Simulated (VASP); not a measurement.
# Al in VASP: further runs

Aim: see how the results for Al move with the level of theory and the settings. Levels: RPBE, PBE+D3(BJ). Tasks: single point.

All numbers are computed with VASP 6.6.1; they aren't measurements. Logs are shortened: lines on timing, memory, paths and dates and some standing lists are left out, and cuts for length are marked.

## (1) The cell of the first run

The cell holds a slab with vacuum, 16 atoms: a = 5.728 Å, b = 5.728 Å, c = 22.575 Å, α = 90.00°, β = 90.00°, γ = 90.00°.

## (2) Single point, RPBE

INCAR reads:

```
SYSTEM = Al
PREC = Accurate ; ENCUT = 400
EDIFF = 1E-6 ; ISMEAR = 1
SIGMA = 0.1 ; LREAL = .FALSE.
LASPH = .TRUE. ; NELM = 120
ALGO = Normal ; ISIF = 2
LWAVE = .FALSE. ; LCHARG = .TRUE.
GGA = RP ; LELF = .TRUE.
LVHAR = .TRUE. ; NBANDS = 38
GGA_COMPAT = .FALSE. ; NELMDL = -8
```

KPOINTS reads:

```
Automatic mesh
0
G
  6 6 1
  0 0 0
```

POSCAR reads:

```
Al
1.0
    5.7275649276      0.0000000000      0.0000000000
    0.0000000000      5.7275649276      0.0000000000
    0.0000000000      0.0000000000     22.5750000000
Al
16
Direct
    0.2500000000      0.2500000000      0.1107419700
    0.7500000000      0.2500000000      0.1107419700
    0.2500000000      0.7500000000      0.1107419700
    0.7500000000      0.7500000000      0.1107419700
    0.0000000000      0.0000000000      0.2004429700
    0.5000000000      0.0000000000      0.2004429700
    0.0000000000      0.5000000000      0.2004429700
    0.5000000000      0.5000000000      0.2004429700
    0.2500045400      0.2499690200      0.2870133300
    0.7497460500      0.2500496000      0.2869705400
    0.2500113200      0.7500469600      0.2870174500
    0.7498238100      0.7498737200      0.2870049600
   -0.0002749300      0.0004048300      0.3758614500
    0.5000865800     -0.0003435800      0.3759778300
   -0.0003427300      0.5002465500      0.3758777500
    0.4996619700      0.4995966200      0.3760085300
```

Potentials or basis: VASP PAW PBE potentials, release 64 (Al).

Started as:

```bash
$ cat potpaw_PBE.64/Al/POTCAR > POTCAR
$ mpirun -np 1 vasp_std > vasp.out
```

OUTCAR:

```text
SYSTEM = Al
   PREC = Accurate
   ENCUT = 400
   EDIFF = 1E-6
   ISMEAR = 1
   LREAL = .FALSE.
   LASPH = .TRUE.
   NELM = 120
   ISIF = 2
   GGA = RP
   NELMDL = -8

 ion  position               nearest neighbor table
   1  0.250  0.250  0.111-   2 2.86   3 2.86   3 2.86   2 2.86   7 2.86   8 2.86   5 2.86   6 2.86

   2  0.750  0.250  0.111-   1 2.86   4 2.86   4 2.86   1 2.86   7 2.86   8 2.86   5 2.86   6 2.86

   3  0.250  0.750  0.111-   1 2.86   4 2.86   1 2.86   4 2.86   7 2.86   8 2.86   5 2.86   6 2.86

   4  0.750  0.750  0.111-   2 2.86   3 2.86   2 2.86   3 2.86   7 2.86   8 2.86   5 2.86   6 2.86

   5  0.000  0.000  0.200-   9 2.81  11 2.81  10 2.81  12 2.82   6 2.86   7 2.86   7 2.86   6 2.86
                             1 2.86   2 2.86   3 2.86   4 2.86
   6  0.500  0.000  0.200-  10 2.81  12 2.81  11 2.81   9 2.81   5 2.86   8 2.86   8 2.86   5 2.86
                             1 2.86   2 2.86   3 2.86   4 2.86
   7  0.000  0.500  0.200-  10 2.81  12 2.81   9 2.81  11 2.81   5 2.86   8 2.86   5 2.86   8 2.86
                             1 2.86   2 2.86   3 2.86   4 2.86
   8  0.500  0.500  0.200-  10 2.81  12 2.81   9 2.81  11 2.81   6 2.86   7 2.86   6 2.86   7 2.86
                             1 2.86   2 2.86   3 2.86   4 2.86
   9  0.250  0.250  0.287-   6 2.81   5 2.81   8 2.81   7 2.81  13 2.85  16 2.85  15 2.85  14 2.85
                            10 2.86  11 2.86  11 2.86  10 2.87
  10  0.750  0.250  0.287-   8 2.81   6 2.81   7 2.81   5 2.81  13 2.85  15 2.85  16 2.85  14 2.85
                             9 2.86  12 2.86  12 2.86   9 2.87
  11  0.250  0.750  0.287-   6 2.81   5 2.81   8 2.81   7 2.81  15 2.85  14 2.85  13 2.85  16 2.85
                            12 2.86   9 2.86   9 2.86  12 2.86
[... 4 lines left out ...]
  14  0.500  1.000  0.376-  12 2.85  11 2.85  10 2.85   9 2.85  13 2.86  16 2.86  16 2.86  13 2.87

  15  1.000  0.500  0.376-  12 2.85  11 2.85  10 2.85   9 2.85  13 2.86  16 2.86  16 2.86  13 2.86

  16  0.500  0.500  0.376-   9 2.85  10 2.85  11 2.85  12 2.85  14 2.86  15 2.86  15 2.86  14 2.86

  LATTYP: Found a simple tetragonal cell.
 ALAT       =     5.7275649276
 C/A-ratio  =     3.9414655766

  Lattice vectors:

 A1 = (   5.7275649276,   0.0000000000,   0.0000000000)
 A2 = (   0.0000000000,   5.7275649276,   0.0000000000)
 A3 = (   0.0000000000,   0.0000000000,  22.5750000000)

Analysis of symmetry for initial positions (statically):
=====================================================================
 Subroutine PRICEL returns:
 Original cell was already a primitive cell.

 Routine SETGRP: Setting up the symmetry group for a
 simple tetragonal supercell.

 Subroutine GETGRP returns: Found  1 space group operations
 (whereof  1 operations were pure point group operations)
 out of a pool of 16 trial point group operations.

The static configuration has the point symmetry C_1 .

Analysis of symmetry for dynamics (positions and initial velocities):
=====================================================================
 Subroutine PRICEL returns:
 Original cell was already a primitive cell.

 Routine SETGRP: Setting up the symmetry group for a
 simple tetragonal supercell.

 Subroutine GETGRP returns: Found  1 space group operations
 (whereof  1 operations were pure point group operations)
 out of a pool of 16 trial point group operations.

The dynamic configuration has the point symmetry C_1 .

 Subroutine INISYM returns: Found  1 space group operations
 (whereof  1 operations are pure point group operations),
 and found     1 'primitive' translations

----------------------------------------------------------------------------------------

                                     Primitive cell

  volume of cell :     740.5729

  direct lattice vectors                    reciprocal lattice vectors
     5.727564928  0.000000000  0.000000000     0.174594267  0.000000000  0.000000000
     0.000000000  5.727564928  0.000000000     0.000000000  0.174594267  0.000000000
     0.000000000  0.000000000 22.575000000     0.000000000  0.000000000  0.044296788

  length of vectors
     5.727564928  5.727564928 22.575000000     0.174594267  0.174594267  0.044296788

  position of ions in fractional coordinates (direct lattice)
     0.250000000  0.250000000  0.110741970
     0.750000000  0.250000000  0.110741970
     0.250000000  0.750000000  0.110741970
     0.750000000  0.750000000  0.110741970
     0.000000000  0.000000000  0.200442970
     0.500000000  0.000000000  0.200442970
[... 8 lines left out ...]
     0.999657270  0.500246550  0.375877750
     0.499661970  0.499596620  0.376008530

  ion indices of the primitive-cell ions
   primitive index   ion index
                 1           1
                 2           2
                 3           3
                 4           4
                 5           5
                 6           6
[... 8 lines left out ...]
                15          15
                16          16

----------------------------------------------------------------------------------------

 KPOINTS: Automatic mesh

Automatic generation of k-mesh.
 Grid dimensions read from file:
 generate k-points for:    6    6    1

 Generating k-lattice:

  Cartesian coordinates                     Fractional coordinates (reciprocal lattice)
     0.029099044  0.000000000  0.000000000     0.166666667  0.000000000  0.000000000
     0.000000000  0.029099044  0.000000000     0.000000000  0.166666667  0.000000000
     0.000000000  0.000000000  0.044296788     0.000000000  0.000000000  1.000000000

  Length of vectors
     0.029099044  0.029099044  0.044296788

  Shift w.r.t. Gamma in fractional coordinates (k-lattice)
     0.000000000  0.000000000  0.000000000

 Subroutine IBZKPT returns following result:
 ===========================================

 Found     20 irreducible k-points:

 Following reciprocal coordinates:
            Coordinates               Weight
  0.000000  0.000000  0.000000      1.000000
  0.166667  0.000000  0.000000      2.000000
  0.000000  0.166667  0.000000      2.000000
  0.333333  0.000000  0.000000      2.000000
  0.000000  0.333333  0.000000      2.000000
  0.500000  0.000000  0.000000      1.000000
[... 12 lines left out ...]
 -0.333333  0.500000  0.000000      2.000000
  0.500000  0.500000  0.000000      1.000000
   k-points           NKPTS =     20   k-points in BZ     NKDIM =     20   number of bands    NBANDS=     38
   number of dos      NEDOS =    301   number of ions     NIONS =     16
   total plane-waves  NPLWV = 240000
   dimension x,y,z NGX =    40 NGY =   40 NGZ =  150
   dimension x,y,z NGXF=    80 NGYF=   80 NGZF=  300
   ions per type =              16
   NGX,Y,Z   is equivalent  to a cutoff of  11.61, 11.61, 11.05 a.u.
   NGXF,Y,Z  is equivalent  to a cutoff of  23.22, 23.22, 22.09 a.u.
 SYSTEM =  Al
   PREC   = accura    normal or accurate (medium, high low for compatibility)
   ISTART =      0    job   : 0-new  1-cont  2-samecut
   ICHARG =      2    charge: 1-file 2-atom 10-const
   ISPIN  =      1    spin polarized calculation?
   LNONCOLLINEAR =      F non collinear calculations
   LSORBIT =      F    spin-orbit coupling
   LASPH  =      T    aspherical Exc in radial PAW
   ENCUT  =  400.0 eV  29.40 Ry    5.42 a.u.   9.34  9.34 36.81*2*pi/ulx,y,z
   NELM   =    120;   NELMIN=  2; NELMDL= -8     # of ELM steps
   EDIFF  = 0.1E-05   stopping-criterion for ELM
   LREAL  =      F    real-space projection
   EDIFFG = 0.1E-04   stopping-criterion for IOM
   NSW    =      0    number of steps for IOM
   IBRION =     -1    ionic relax: 0-MD 1-quasi-New 2-CG
   NFREE  =      0    steps in history (QN), initial steepest desc. (CG)
   ISIF   =      2    stress and relaxation
   ISYM   =      2    0-nonsym 1-usesym 2-fastsym
   POTIM  = 0.5000    time-step for ionic-motion
   TEBEG  =    0.0;   TEEND  =   0.0 temperature during run
   PSTRESS=    0.0 pullay stress
   NELECT =      48.0000    total number of electrons
   NUPDOWN=      -1.0000    fix difference up-down
   EMIN   =  10.00;   EMAX   =-10.00  energy-range for DOS
   EFERMI =   0.00;   METHOD = LEGACY
   ISMEAR =     1;   SIGMA  =   0.10  broadening in eV -4-tet -1-fermi 0-gaus
   EFERMI_NEDOS =   21; number of points for ismear=-14 and -15
   IALGO  =     38    algorithm
   IMIX   =      4    mixing-type and parameters
     AMIX     =   0.40;   BMIX     =  1.00
     AMIX_MAG =   1.60;   BMIX_MAG =  1.00
  volume/ion in A,a.u.               =      46.29       312.35
  Fermi-wavevector in a.u.,A,eV,Ry     =   0.657606  1.242696  5.883786  0.432446
  Thomas-Fermi vector in A             =   1.729167
   LORBIT       =      0    0 simple, 1 ext, 2 COOP (PROOUT), +10 PAW based schemes
   GGA     = RP    functional components
   LHFCALC =     F    Hartree Fock is set to
   AEXX    =    0.0000 exact exchange contribution
   IVDW    =     0    specifies the selected vdW correction
   LEPSILON=     F    determine dielectric tensor
   LRPA    =     F    only Hartree local field effects (RPA)
 non-spin polarized calculation
 Methfessel and Paxton  Order N= 1 SIGMA  =   0.10
  energy-cutoff  :      400.00
  volume of cell :      740.57
 maximum number of plane-waves:     13501
 NGX is ok and might be reduce to    40

 number of electron      48.0000001 magnetization

 Free energy of the ion-electron system (eV)
  ---------------------------------------------------
  ext. energy  EPLUGINS =         0.00000000
  ---------------------------------------------------
  free energy    TOTEN  =       -52.50978823 eV

  energy without entropy =      -52.49955567  energy(sigma->0) =      -52.50637738

 E-fermi :   0.2616     XC(G=0):  -4.4920

 val. band max:        0.1751444133   @ k =   0.0000   0.3333   0.0000
 cond. band min:       0.2618668076   @ k =   0.1667   0.0000   0.0000
 fundamental gap:      0.0867223943
 Fermi energy:         0.2615631800

 k-point     1 :       0.0000    0.0000    0.0000
  band No.  band energies     occupation
      1     -10.5002      2.00000
      2      -9.0328      2.00000
      3      -6.8933      2.00000
      4      -6.0759      2.00000
      5      -6.0758      2.00000
      6      -6.0699      2.00000
[... 769 lines left out ...]
     35       2.6488      0.00000
     36       2.6495      0.00000
 [bands above 36 left out]

------------------------ aborting loop because EDIFF is reached ----------------------------------------

  FORCE on cell =-STRESS in cart. coord.  units (eV):
  Direction    XX          YY          ZZ          XY          YZ          ZX
  --------------------------------------------------------------------------------------
  -------------------------------------------------------------------------------------
  Total       -3.1339351     -3.1339264      4.0887722      0.0000320      0.0010934      0.0102929
  in kB       -6.7800481     -6.7800294      8.8457712      0.0000693      0.0023656      0.0222681
  external PRESSURE =      -1.5714354 kB  Pullay stress =       0.0000000 kB

 VOLUME and BASIS-vectors are now :
 -----------------------------------------------------------------------------
  energy-cutoff  :      400.00
  volume of cell :      740.57
      direct lattice vectors                 reciprocal lattice vectors
     5.727564928  0.000000000  0.000000000     0.174594267  0.000000000  0.000000000
     0.000000000  5.727564928  0.000000000     0.000000000  0.174594267  0.000000000
     0.000000000  0.000000000 22.575000000     0.000000000  0.000000000  0.044296788

 POSITION                                       TOTAL-FORCE (eV/Angst)
 -----------------------------------------------------------------------------------
      1.43189      1.43189      2.50000         0.000215      0.000034     -0.125819
      4.29567      1.43189      2.50000        -0.000194      0.000060     -0.125793
      1.43189      4.29567      2.50000         0.000191     -0.000056     -0.125923
      4.29567      4.29567      2.50000        -0.000212     -0.000036     -0.125790
      0.00000      0.00000      4.52500        -0.000929     -0.000482     -0.097452
      2.86378      0.00000      4.52500        -0.000505     -0.000583     -0.100884
[... 8 lines left out ...]
      5.72560      2.86519      8.48544         0.001645     -0.000346      0.170030
      2.86185      2.86147      8.48839         0.001219      0.002969      0.164906
 -----------------------------------------------------------------------------------
    total drift:                                0.000006      0.000001      0.000028

  FREE ENERGIE OF THE ION-ELECTRON SYSTEM (eV)
  ---------------------------------------------------
  free  energy   TOTEN  =       -52.5097882312 eV

  energy  without entropy=      -52.4995556749  energy(sigma->0) =      -52.50637738
```

Wall time 10 min (1 thread of Oxide Virtual Turin-like, shared host); peak memory 0.6 GiB.

Results:

| Property | Result |
| --- | --- |
| Free energy | -52.5098 eV |
| Largest force | 0.170 eV/Å |
| Band gap on the k mesh | zero (bands 24 and 25 overlap by 1.00 eV) |

Forces on the atoms (eV/Å):
```
Al   0.000  0.000 -0.126
Al   0.000  0.000 -0.126
Al   0.000  0.000 -0.126
Al   0.000  0.000 -0.126
Al  -0.001  0.000 -0.097
Al  -0.001 -0.001 -0.101
Al   0.001  0.000 -0.098
Al  -0.002  0.001 -0.102
Al  -0.002  0.001  0.057
Al   0.002 -0.002  0.059
Al  -0.001 -0.002  0.058
Al   0.000  0.003  0.057
Al   0.004 -0.004  0.170
Al  -0.004  0.002  0.166
Al   0.002  0.000  0.170
Al   0.001  0.003  0.165
```

Caveat: there is no dipole correction, which matters where the two faces differ; the PAW data sets were made with another functional, which shifts forces and pressure a little.

(Continued in part 2 of 2.)

The gap in the log of VASP goes by the Fermi energy; the results here count the filled bands.